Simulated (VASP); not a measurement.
# GaAs in VASP: further runs

Aim: see how the results for GaAs move with the level of theory and the settings. Levels: PBE0, HSE06. Tasks: single point.

All numbers are computed with VASP 6.6.1; they aren't measurements. Logs are shortened: lines on timing, memory, paths and dates and some standing lists are left out, and cuts for length are marked.

### Step 1. The cell of the first run

The structure is tetragonal, space group I4/mmm (No. 139). Conventional cell: a = 3.754 Å, b = 3.754 Å, c = 5.349 Å, α = 90.00°, β = 90.00°, γ = 90.00°. Within 3.5 Å of Ga (site symmetry 4/mmm) lie 6 As at 2.65 to 2.67 Å. Within 3.5 Å of As (site symmetry 4/mmm) lie 6 Ga at 2.65 to 2.67 Å.

### Step 2. Single point, PBE0

POSCAR reads:

```
GaAs
1.0
   -1.8768831224      1.8768831224      2.6745599172
    1.8768831224     -1.8768831224      2.6745599172
    1.8768831224      1.8768831224     -2.6745599172
Ga As
1 1
Direct
    0.0000000000      0.0000000000      0.0000000000
    0.5000000000      0.5000000000      0.0000000000
```

INCAR.step1 reads:

```
ALGO     = Normal         # electronic algorithm
EDIFF    = 1E-5           # SCF threshold, eV
ENCUT    = 520            # plane-wave cutoff, eV
GGA      = PE             # functional
ISIF     = 2              # what is computed and relaxed
ISMEAR   = -1             # smearing method
LASPH    = True           # aspherical terms in the spheres
LCHARG   = False          # write CHGCAR
LREAL    = False          # projectors in reciprocal space
LWAVE    = True           # write WAVECAR
NBANDS   = 16             # bands
NELM     = 80             # most SCF steps
PREC     = Accurate       # precision mode
SIGMA    = 0.05           # smearing width, eV
```

INCAR.step2 reads:

```
AEXX     = 0.25           # exact-exchange fraction
ALGO     = Normal         # electronic algorithm
EDIFF    = 1E-7           # SCF threshold, eV
ENCUT    = 520            # plane-wave cutoff, eV
GGA      = PE             # functional
ISIF     = 2              # what is computed and relaxed
ISMEAR   = -1             # smearing method
ISTART   = 1            
LASPH    = True           # aspherical terms in the spheres
LCHARG   = False          # write CHGCAR
LHFCALC  = True           # exact exchange
LREAL    = False          # projectors in reciprocal space
LWAVE    = False          # write WAVECAR
NBANDS   = 16             # bands
NELM     = 80             # most SCF steps
PREC     = Accurate       # precision mode
PRECFOCK = Normal       
SIGMA    = 0.05           # smearing width, eV
```

KPOINTS reads:

```
k-points
0
Gamma
  5 5 5
```

Potentials or basis: VASP PAW PBE potentials, release 64 (Ga_d, As).

Started as:

```bash
> cat potpaw_PBE.64/Ga_d/POTCAR potpaw_PBE.64/As/POTCAR > POTCAR
> cp INCAR.step1 INCAR
> mpirun -np 1 vasp_std > vasp.out
> cp INCAR.step2 INCAR
> mpirun -np 1 vasp_std > vasp.out
```

OUTCAR:

```text
AEXX = 0.25
   EDIFF = 1E-7
   ENCUT = 520
   GGA = PE
   ISIF = 2
   ISMEAR = -1
   ISTART = 1
   LASPH = True
   LHFCALC = True
   LREAL = False
   NELM = 80
   PREC = Accurate
   PRECFOCK = Normal

 ion  position               nearest neighbor table
   1  0.000  0.000  0.000-   2 2.65   2 2.65   2 2.65   2 2.65   2 2.67   2 2.67
   2  0.500  0.500  0.000-   1 2.65   1 2.65   1 2.65   1 2.65   1 2.67   1 2.67

  LATTYP: Found a body centered tetragonal cell.
 ALAT       =     3.7537662448
 C/A-ratio  =     1.4250007820

  Lattice vectors:

 A1 = (  -1.8768831224,   1.8768831224,   2.6745599172)
 A2 = (   1.8768831224,  -1.8768831224,   2.6745599172)
 A3 = (   1.8768831224,   1.8768831224,  -2.6745599172)

Analysis of symmetry for initial positions (statically):
=====================================================================
 Subroutine PRICEL returns:
 Original cell was already a primitive cell.

 Routine SETGRP: Setting up the symmetry group for a
 body centered tetragonal supercell.

 Subroutine GETGRP returns: Found 16 space group operations
 (whereof 16 operations were pure point group operations)
 out of a pool of 16 trial point group operations.

The static configuration has the point symmetry D_4h.

Analysis of symmetry for dynamics (positions and initial velocities):
=====================================================================
 Subroutine PRICEL returns:
 Original cell was already a primitive cell.

 Routine SETGRP: Setting up the symmetry group for a
 body centered tetragonal supercell.

 Subroutine GETGRP returns: Found 16 space group operations
 (whereof 16 operations were pure point group operations)
 out of a pool of 16 trial point group operations.

The dynamic configuration has the point symmetry D_4h.

 Subroutine INISYM returns: Found 16 space group operations
 (whereof 16 operations are pure point group operations),
 and found     1 'primitive' translations

----------------------------------------------------------------------------------------

                                     Primitive cell

  volume of cell :      37.6866

  direct lattice vectors                    reciprocal lattice vectors
    -1.876883122  1.876883122  2.674559917     0.000000000  0.266399114  0.186946644
     1.876883122 -1.876883122  2.674559917     0.266399114  0.000000000  0.186946644
     1.876883122  1.876883122 -2.674559917     0.266399114  0.266399114  0.000000000

  length of vectors
     3.768109773  3.768109773  3.768109773     0.325449743  0.325449743  0.376745239

  position of ions in fractional coordinates (direct lattice)
     0.000000000  0.000000000  0.000000000
     0.500000000  0.500000000  0.000000000

  ion indices of the primitive-cell ions
   primitive index   ion index
                 1           1
                 2           2

----------------------------------------------------------------------------------------

 KPOINTS: k-points

Automatic generation of k-mesh.
 Grid dimensions read from file:
 generate k-points for:    5    5    5

 Generating k-lattice:

  Cartesian coordinates                     Fractional coordinates (reciprocal lattice)
     0.000000000  0.053279823  0.037389329     0.200000000 -0.000000000  0.000000000
     0.053279823  0.000000000  0.037389329    -0.000000000  0.200000000  0.000000000
     0.053279823  0.053279823  0.000000000     0.000000000  0.000000000  0.200000000

  Length of vectors
     0.065089949  0.065089949  0.075349048

  Shift w.r.t. Gamma in fractional coordinates (k-lattice)
     0.000000000  0.000000000  0.000000000

 Subroutine IBZKPT returns following result:
 ===========================================

 Found     18 irreducible k-points:

 Following reciprocal coordinates:
            Coordinates               Weight
  0.000000  0.000000  0.000000      1.000000
  0.200000 -0.000000  0.000000      8.000000
  0.400000  0.000000  0.000000      8.000000
  0.200000  0.200000  0.000000      8.000000
  0.400000  0.200000  0.000000     16.000000
 -0.400000  0.200000  0.000000     16.000000
[... 10 lines left out ...]
 -0.400000  0.400000  0.400000      4.000000
 -0.400000 -0.400000  0.400000      2.000000
   k-points           NKPTS =     18   k-points in BZ     NKDIM =    125   number of bands    NBANDS=     16
   number of dos      NEDOS =    301   number of ions     NIONS =      2
   total plane-waves  NPLWV =  21952
   dimension x,y,z NGX =    28 NGY =   28 NGZ =   28
   dimension x,y,z NGXF=    56 NGYF=   56 NGZF=   56
   ions per type =               1   1
   NGX,Y,Z   is equivalent  to a cutoff of  12.35, 12.35, 12.35 a.u.
   NGXF,Y,Z  is equivalent  to a cutoff of  24.71, 24.71, 24.71 a.u.
 SYSTEM =  unknown system
   PREC   = accura    normal or accurate (medium, high low for compatibility)
   ISTART =      1    job   : 0-new  1-cont  2-samecut
   ICHARG =      0    charge: 1-file 2-atom 10-const
   ISPIN  =      1    spin polarized calculation?
   LNONCOLLINEAR =      F non collinear calculations
   LSORBIT =      F    spin-orbit coupling
   LASPH  =      T    aspherical Exc in radial PAW
   ENCUT  =  520.0 eV  38.22 Ry    6.18 a.u.   7.01  7.01  7.01*2*pi/ulx,y,z
   NELM   =     80;   NELMIN=  2; NELMDL=  0     # of ELM steps
   EDIFF  = 0.1E-06   stopping-criterion for ELM
   LREAL  =      F    real-space projection
   EDIFFG = 0.1E-05   stopping-criterion for IOM
   NSW    =      0    number of steps for IOM
   IBRION =     -1    ionic relax: 0-MD 1-quasi-New 2-CG
   NFREE  =      0    steps in history (QN), initial steepest desc. (CG)
   ISIF   =      2    stress and relaxation
   ISYM   =      3    0-nonsym 1-usesym 2-fastsym
   POTIM  = 0.5000    time-step for ionic-motion
   TEBEG  =    0.0;   TEEND  =   0.0 temperature during run
   PSTRESS=    0.0 pullay stress
   NELECT =      18.0000    total number of electrons
   NUPDOWN=      -1.0000    fix difference up-down
   EMIN   =  10.00;   EMAX   =-10.00  energy-range for DOS
   EFERMI =   0.00;   METHOD = LEGACY
   ISMEAR =    -1;   SIGMA  =   0.05  broadening in eV -4-tet -1-fermi 0-gaus
   EFERMI_NEDOS =   21; number of points for ismear=-14 and -15
   IALGO  =     38    algorithm
   IMIX   =      1    mixing-type and parameters
     AMIX     =   0.40;   BMIX     =  1.00
     AMIX_MAG =   1.60;   BMIX_MAG =  1.00
  volume/ion in A,a.u.               =      18.84       127.16
  Fermi-wavevector in a.u.,A,eV,Ry     =   1.279686  2.418256 22.280848  1.637596
  Thomas-Fermi vector in A             =   2.412157
   LORBIT       =      0    0 simple, 1 ext, 2 COOP (PROOUT), +10 PAW based schemes
   GGA     = PE    functional components
   LHFCALC =     T    Hartree Fock is set to
   PRECFOCK=normal    Normal, Fast or Accurate (Low or Medium for compatibility)
   ENCUT4O =  -1.0   cutoff for four orbital integrals eV
   NKREDX  =     1    reduce k-point grid by
   NKREDY  =     1    reduce k-point grid by
   NKREDZ  =     1    reduce k-point grid by
   AEXX    =    0.2500 exact exchange contribution
   HFSCREEN=    0.0000 screening length (either q_TF or 0.3 A-1)
   HFSCREENC=   0.0000 screening length for correlation (either q_TF or 0.3 A-1)
   ENCUTFOCK=  -1.0 apply spherical cutoff to Coloumb kernel
   IVDW    =     0    specifies the selected vdW correction
   LEPSILON=     F    determine dielectric tensor
   LRPA    =     F    only Hartree local field effects (RPA)
 non-spin polarized calculation
  energy-cutoff  :      520.00
  volume of cell :       37.69
 maximum number of plane-waves:      1031
  NGX = 24; NGY = 24; NGZ = 24

 number of electron      17.9999984 magnetization

 Free energy of the ion-electron system (eV)
  ---------------------------------------------------
  ext. energy  EPLUGINS =         0.00000000
  ---------------------------------------------------
  free energy    TOTEN  =        -9.77969552 eV

  energy without entropy =       -9.77608456  energy(sigma->0) =       -9.77789004

 E-fermi :   5.6985     XC(G=0):  -8.5033

 val. band max:        5.2247141187   @ k =   0.4000   0.0000   0.0000
 cond. band min:       5.7534214347   @ k =   0.4000   0.0000   0.0000
 fundamental gap:      0.5287073160
 Fermi energy:         5.6984934246

 k-point     1 :       0.0000    0.0000    0.0000
  band No.  band energies     occupation
      1     -12.7489      2.00000
      2     -12.7449      2.00000
      3     -12.7222      2.00000
      4     -12.7155      2.00000
      5     -12.7155      2.00000
      6      -9.8962      2.00000
[... 8 lines left out ...]
     15      14.7090      0.00000
     16      14.7090      0.00000

 k-point     2 :       0.2000   -0.0000    0.0000
  band No.  band energies     occupation
      1     -12.7590      2.00000
      2     -12.7545      2.00000
      3     -12.7198      2.00000
      4     -12.7096      2.00000
      5     -12.7065      2.00000
      6      -9.2860      2.00000
[... 8 lines left out ...]
     15      15.1175      0.00000
     16      15.1429      0.00000

 k-point     3 :       0.4000    0.0000    0.0000
  band No.  band energies     occupation
      1     -12.7776      2.00000
      2     -12.7724      2.00000
      3     -12.7231      2.00000
      4     -12.6923      2.00000
      5     -12.6897      2.00000
      6      -7.6933      2.00000
[... 8 lines left out ...]
     15      18.5251      0.00000
     16      18.5683      0.00000

 k-point     4 :       0.2000    0.2000    0.0000
  band No.  band energies     occupation
      1     -12.7756      2.00000
      2     -12.7685      2.00000
      3     -12.7178      2.00000
      4     -12.7016      2.00000
      5     -12.6981      2.00000
      6      -8.3092      2.00000
[... 8 lines left out ...]
     15      16.6410      0.00000
     16      19.7415      0.00000
[... 210 lines left out ...]
 k-point    16 :      -0.2000   -0.2000    0.2000
  band No.  band energies     occupation
      1     -12.7843      2.00000
      2     -12.7428      2.00000
      3     -12.7297      2.00000
      4     -12.7015      2.00000
      5     -12.7015      2.00000
      6      -9.0781      2.00000
[... 8 lines left out ...]
     15      17.3580      0.00000
     16      17.3580      0.00000

 k-point    17 :      -0.4000    0.4000    0.4000
  band No.  band energies     occupation
      1     -12.8659      2.00000
      2     -12.7452      2.00000
      3     -12.7331      2.00000
      4     -12.6820      2.00000
      5     -12.6756      2.00000
      6      -6.1652      2.00000
[... 8 lines left out ...]
     15      20.2692      0.00000
     16      21.0370      0.00000

 k-point    18 :      -0.4000   -0.4000    0.4000
  band No.  band energies     occupation
      1     -12.8741      2.00000
      2     -12.7418      2.00000
      3     -12.7331      2.00000
      4     -12.6765      2.00000
      5     -12.6765      2.00000
      6      -6.9200      2.00000
[... 8 lines left out ...]
     15      19.9254      0.00000
     16      22.7564      0.00000

------------------------ aborting loop because EDIFF is reached ----------------------------------------

  FORCE on cell =-STRESS in cart. coord.  units (eV):
  Direction    XX          YY          ZZ          XY          YZ          ZX
  --------------------------------------------------------------------------------------
  -------------------------------------------------------------------------------------
  Total       -0.0358436     -0.0358436     -0.0340906      0.0000000      0.0000000      0.0000000
  in kB       -1.5238260     -1.5238260     -1.4493000      0.0000000      0.0000000      0.0000000
  external PRESSURE =      -1.4989840 kB  Pullay stress =       0.0000000 kB

 VOLUME and BASIS-vectors are now :
 -----------------------------------------------------------------------------
  energy-cutoff  :      520.00
  volume of cell :       37.69
      direct lattice vectors                 reciprocal lattice vectors
    -1.876883122  1.876883122  2.674559917     0.000000000  0.266399114  0.186946644
     1.876883122 -1.876883122  2.674559917     0.266399114  0.000000000  0.186946644
     1.876883122  1.876883122 -2.674559917     0.266399114  0.266399114  0.000000000

 POSITION                                       TOTAL-FORCE (eV/Angst)
 -----------------------------------------------------------------------------------
      0.00000      0.00000      0.00000        -0.000000      0.000000      0.000000
      0.00000      0.00000      2.67456         0.000000     -0.000000     -0.000000
 -----------------------------------------------------------------------------------
    total drift:                               -0.000000      0.000000     -0.000000

  FREE ENERGIE OF THE ION-ELECTRON SYSTEM (eV)
  ---------------------------------------------------
  free  energy   TOTEN  =        -9.7796955208 eV

  energy  without entropy=       -9.7760845589  energy(sigma->0) =       -9.77789004
```

Wall time 40 min (1 thread of Intel Xeon Platinum 8559C (Emerald Rapids), shared host); peak memory 0.19 GiB.

Results:

```yaml
Free_energy: -9.7797 eV
Pressure: -0.1 GPa
Band_gap_on_the_k_mesh: zero (bands 9 and 10 overlap by 4.00 eV)
```

Levels at points of the mesh, in eV from the Fermi level:
```
           k point  band 5  band 6  band 7  band 8  band 9  band 10  band 11  band 12  band 13  band 14
(0.00, 0.00, 0.00)  -18.41  -15.59   -0.68   -0.68   -0.58     0.86     7.97     8.07     8.07     8.73
```

Caveat: the k points lie up to 0.41 Å⁻¹ apart, too coarse for converged energies and pressures of a metal; the PAW data sets were made with another functional, which shifts forces and pressure a little.

### Step 3. Single point, HSE06

This run uses another cell than the first one, of 18.90 Å³/atom.

POSCAR reads:

```
GaAs
1.0
   -1.8835548560      1.8835548560      2.6642171769
    1.8835548560     -1.8835548560      2.6642171769
    1.8835548560      1.8835548560     -2.6642171769
Ga As
1 1
Direct
    0.0000000000      0.0000000000      0.0000000000
    0.5000000000      0.5000000000      0.0000000000
```

INCAR.step1 reads:

```
SYSTEM = GaAs
PREC = Accurate ; ENCUT = 520
EDIFF = 1E-5 ; ISMEAR = -1
SIGMA = 0.05 ; LREAL = .FALSE.
LASPH = .TRUE. ; NELM = 100
ALGO = Normal ; ISIF = 2
LWAVE = .TRUE. ; LCHARG = .FALSE.
GGA = PE ; NBANDS = 16
```

INCAR.step2 reads:

```
SYSTEM = GaAs
PREC = Accurate ; ENCUT = 520
EDIFF = 1E-7 ; ISMEAR = -1
SIGMA = 0.05 ; LREAL = .FALSE.
LASPH = .TRUE. ; NELM = 100
ALGO = Normal ; ISIF = 2
LWAVE = .FALSE. ; LCHARG = .FALSE.
GGA = PE ; LHFCALC = .TRUE.
HFSCREEN = 0.2079 ; PRECFOCK = Normal
ISTART = 1 ; NBANDS = 16
```

KPOINTS reads:

```
Automatic mesh
0
G
  5 5 5
  0 0 0
```

Potentials or basis: VASP PAW PBE potentials, release 64 (Ga_d, As).

Started as:

```bash
> cat potpaw_PBE.64/Ga_d/POTCAR potpaw_PBE.64/As/POTCAR > POTCAR
> cp INCAR.step1 INCAR
> mpirun -np 1 vasp_std > vasp.out
> cp INCAR.step2 INCAR
> mpirun -np 1 vasp_std > vasp.out
```

It took 34 min on 1 thread of Intel Xeon Platinum 8559C (Emerald Rapids), shared host; peak memory 0.28 GiB.

It converged, with:

- Free energy: -8.9276 eV
- Pressure: -0.1 GPa
- Band gap on the k mesh: zero (bands 9 and 10 overlap by 3.34 eV)

Levels at points of the mesh, in eV from the Fermi level:
| k point | band 7 | band 8 | band 9 | band 10 | band 11 | band 12 |
| --- | --- | --- | --- | --- | --- | --- |
| (0.00, 0.00, 0.00) | -0.21 | -0.21 | -0.21 | 0.60 | 7.74 | 7.74 |

Caveat: the k points lie up to 0.41 Å⁻¹ apart, too coarse for converged energies and pressures of a metal; the PAW data sets were made with another functional, which shifts forces and pressure a little.

The gap in the log of VASP goes by the Fermi energy; the results here count the filled bands.